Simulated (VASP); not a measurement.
Set up this calculation in VASP 6.6.1, as the native input.

| Item | Value |
| --- | --- |
| Task | single point |
| Functional | PBEsol |
| Potentials or basis | VASP PAW PBE potentials, release 64 (Cu, O) |
| Cutoff | 520 eV |
| k mesh | 6 × 6 × 6 |
| Occupations | gaussian, width 0.05 eV |
| Spin | collinear spin, zero start |
| Starting moments | [0.0, 0.0, 0.0, 0.0, 0.0, 0.0, 0.0, 0.0] μB |
| Fixed moment | 0 μB |
| Hubbard terms | Cu d U = 4.0 eV |
| Dipole correction | no |
| Further INCAR settings | ALGO = Normal; EDIFF = 1e-06; NBANDS = 48 |

The structure of CuO lies in POSCAR:

```
CuO
1.0
    3.1754955000      0.0000000000      4.6495318700
    0.0000000000      3.1754955000      4.6495318700
    0.0000000000      0.0000000000      9.2990637400
Cu O
4 4
Direct
    0.0000000000      0.0000000000      0.0000000000
    0.5000000000      0.5000000000      0.5000000000
    0.0000000000      0.0000000000      0.5000000000
    0.5000000000      0.5000000000      0.0000000000
    0.5000000000      0.0000000000      0.8835000000
    0.0000000000      0.5000000000      0.1165000000
    0.5000000000      0.0000000000      0.3835000000
    0.0000000000      0.5000000000      0.6165000000
```

These files were run (other wordings do the same):

INCAR

```
ALGO     = Normal         # electronic algorithm
EDIFF    = 1E-6           # SCF threshold, eV
ENCUT    = 520            # plane-wave cutoff, eV
GGA      = PS             # functional
ISIF     = 2              # what is computed and relaxed
ISMEAR   = 0              # smearing method
ISPIN    = 2              # spin polarisation
LASPH    = True           # aspherical terms in the spheres
LCHARG   = False          # write CHGCAR
LDAU     = True           # DFT+U
LDAUJ    = 0 0          
LDAUL    = 2 -1           # shell
LDAUPRINT= 1            
LDAUTYPE = 2            
LDAUU    = 4 0            # U, eV
LMAXMIX  = 4              # l up to which the mixer works
LORBIT   = 11             # projections on sites
LREAL    = False          # projectors in reciprocal space
LWAVE    = False          # write WAVECAR
MAGMOM   = 0 0 0 0 0 0 0 0 # initial moments
NBANDS   = 48             # bands
NELM     = 150            # most SCF steps
NUPDOWN  = 0.0            # fixed moment
PREC     = Accurate       # precision mode
SIGMA    = 0.05           # smearing width, eV
```

KPOINTS

```
k-points
0
Gamma
  6 6 6
```

Potentials or basis: VASP PAW PBE potentials, release 64 (Cu, O).

Run with:

```console
$ cat potpaw_PBE.64/Cu/POTCAR potpaw_PBE.64/O/POTCAR > POTCAR
$ mpirun -np 1 vasp_std > vasp.out
```

It gave:

* Pressure: 5.7 GPa
* Largest force: 1.532 eV/Å
* Net moment: 0.00 μB per cell
* Valence electrons inside the program's atomic spheres: Cu 10.22; O 4.81

Caveat: the stress differs along the axes, from -16 to 16 GPa; the PAW data sets were made with another functional, which shifts forces and pressure a little; the total moment is fixed, so each spin has its own Fermi level.

Wall time 11 min on 1 thread of Intel(R) Xeon(R) Platinum 8488C (Sapphire Rapids), with other jobs on the host, peak memory 0.53 GiB.
